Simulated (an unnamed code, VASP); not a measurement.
# As in VASP and in the unnamed code

INCAR

```
SYSTEM = As
ALGO = Normal
EDIFF = 1E-6
ENCUT = 510
GGA = PS
GGA_COMPAT = .FALSE.
ISIF = 2
ISMEAR = -1
LASPH = .TRUE.
LCHARG = .FALSE.
LREAL = .FALSE.
LWAVE = .FALSE.
NBANDS = 38
NELM = 120
PREC = Accurate
SIGMA = 0.05
```

Contents of KPOINTS:

```
k-points
0
G
  7 7 5
  0 0 0
```

POSCAR

```
As
1.0
    1.8250000000     -5.5000000000      0.0000000000
    1.8250000000      5.5000000000      0.0000000000
    0.0000000000      0.0000000000      4.4700000000
As
4
Direct
    0.3900000000      0.6100000000      0.5600000000
    0.8900000000      0.1100000000      0.9400000000
    0.6100000000      0.3900000000      0.4400000000
    0.1100000000      0.8900000000      0.0600000000
```

Contents of input.yaml:

```yaml
crystal:
  lattice:
    - [1.825, -5.5, 0.0]
    - [1.825, 5.5, 0.0]
    - [0.0, 0.0, 4.47]
  atoms:
    - { symbol: As, position: [0.39, 0.61, 0.56] }
    - { symbol: As, position: [0.89, 0.11, 0.94] }
    - { symbol: As, position: [0.61, 0.39, 0.44] }
    - { symbol: As, position: [0.11, 0.89, 0.06] }
hamiltonian:
  xc: pbesol
  pseudopotentials: { kind: paw }
kpoints:
  mp_grid: { grid: [7, 7, 5] }
  band_path:
    path:
      - [[0.0, 0.0, 0.0], [0.2775258264, 0.2775258264, 0.0], [0.0, 0.5, 0.0], [0.0, 0.5, 0.5], [0.2775258264, 0.2775258264, 0.5], [0.0, 0.0, 0.5], [0.0, 0.0, 0.0], [-0.5, 0.5, 0.0], [-0.2775258264, 0.7224741736, 0.0], [-0.2775258264, 0.7224741736, 0.5], [-0.5, 0.5, 0.5], [-0.5, 0.5, 0.0]]
      - [[0.0, 0.0, 0.5], [-0.5, 0.5, 0.5]]
    npoints: 14
scf:
  occupations: { method: fermi_dirac, width: 0.05 }
  n_extra_bands: 10
output:
  forces: true
  stress: true
  eigenvalues: true
  fatbands: false
```

Alike in both runs: functional PBEsol; k mesh 7 × 7 × 5; occupations fermi-dirac, width 0.05 eV; no spin polarisation.

|  | VASP | unnamed code |
| --- | --- | --- |
| version | VASP 6.6.1 | unnamed code |
| potentials or method | VASP PAW PBE potentials, release 64 (As_d) | unnamed-code PAW |
| plane-wave cutoff (eV) | 510 | 420 |
| valence electrons in the cell | 60 | 60 |
| task | single point | band structure |

The unnamed code gave:

* gap on the k mesh at the Fermi level (eV): none
* pressure (GPa): -0.3
* traceless stress, the component that is largest in VASP (GPa): -1.03
* rms of the force components (eV/Å): 0.072

Task: Estimate VASP's values.

Result: gap on the k mesh at the Fermi level (eV): none; pressure (GPa): -0.2; traceless stress, the component that is largest in VASP (GPa): -1.02; rms of the force components (eV/Å): 0.071.

VASP's potentials were made for PBE, not for PBEsol. Atom by atom the forces differ by 0.005 eV/Å (rms over components). A gap of «none» marks a metal or a gap that the smearing closes.

Cost of the runs:

|  | VASP | unnamed code |
| --- | --- | --- |
| wall time | not given | 12 s |
| run on | 1 core | 2 threads |
| processor | Intel Xeon 6975P-C (Granite Rapids) | Arm Neoverse V2 |
| launch command | `mpirun -np 1 vasp_std > vasp.out` | `dft run input.yaml --threads 2 --pin off --max-ram 5632MiB --backend cpu --events-out ev --progress --plain --runs-dir out` |

Each run was timed once on a host shared with other jobs, which can slow it. A run may also have computed things that aren't shown. The unnamed code was a development build.
